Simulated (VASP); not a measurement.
A run of VASP 6.6.1 is set up as follows.

Contents of INCAR:

```
SYSTEM = AlCr2F4
PREC = Accurate
ENCUT = 520
EDIFF = 1E-7
ISMEAR = 1
SIGMA = 0.1024
LREAL = .FALSE.
LASPH = .TRUE.
NELM = 100
ALGO = Fast
ISIF = 2
LWAVE = .FALSE.
LCHARG = .FALSE.
GGA = PS
NBANDS = 68
```

KPOINTS

```
regular mesh
0
G
  7 7 7
  0 0 0
```

POSCAR

```
AlCr2F4
1.0
    0.0000000000      4.3149627500      4.3149627500
    4.3149627500      0.0000000000      4.3149627500
    4.3149627500      4.3149627500      0.0000000000
Al Cr F
2 4 8
Direct
    0.0000000000      0.0000000000      0.0000000000
    0.2500000000      0.2500000000      0.2500000000
    0.6250000000      0.6250000000      0.6250000000
    0.1250000000      0.6250000000      0.6250000000
    0.6250000000      0.6250000000      0.1250000000
    0.6250000000      0.1250000000      0.6250000000
    0.3760000000      0.3760000000      0.3760000000
    0.3780000000      0.8740000000      0.8740000000
    0.3760000000      0.3760000000      0.8720000000
    0.8740000000      0.3780000000      0.8740000000
    0.8720000000      0.3760000000      0.3760000000
    0.8740000000      0.8740000000      0.8740000000
    0.3760000000      0.8720000000      0.3760000000
    0.8740000000      0.8740000000      0.3780000000
```

Potentials or basis: VASP PAW PBE potentials, release 64 (Al, Cr_pv, F).

Launch:

```sh
$ cat potpaw_PBE.64/Al/POTCAR potpaw_PBE.64/Cr_pv/POTCAR potpaw_PBE.64/F/POTCAR > POTCAR
$ mpirun -np 1 vasp_std > vasp.out
```

Question: What does it give for the largest force?

Answer: 0.144 eV/Å.

Question: Predict the pressure.

Answer: 3.1 GPa.

Forces on the atoms (eV/Å):
```
Al   0.000  0.000  0.000
Al   0.000  0.000  0.000
Cr   0.000  0.000  0.000
Cr   0.000  0.000  0.000
Cr   0.000  0.000  0.000
Cr   0.000  0.000  0.000
F   -0.083 -0.083 -0.083
F    0.083 -0.083 -0.083
F    0.083  0.083 -0.083
F   -0.083  0.083 -0.083
F   -0.083  0.083  0.083
F    0.083  0.083  0.083
F    0.083 -0.083  0.083
F   -0.083 -0.083  0.083
```

Caveat: the cell stands under pressure; the PAW data sets were made with another functional, which shifts forces and pressure a little; the run has no spin polarisation; semilocal functionals often make such compounds metallic where correlation or magnetic order opens a gap, which also shifts bond lengths. Spin polarisation is off, so any magnetic state and its effect on volume and gap are missing.

Run time: the PBEsol single point behind this (14 atoms in its input) needed 11 min of wall time on one MPI rank of AMD EPYC 7R13 (Zen 3). The host was shared with other jobs.
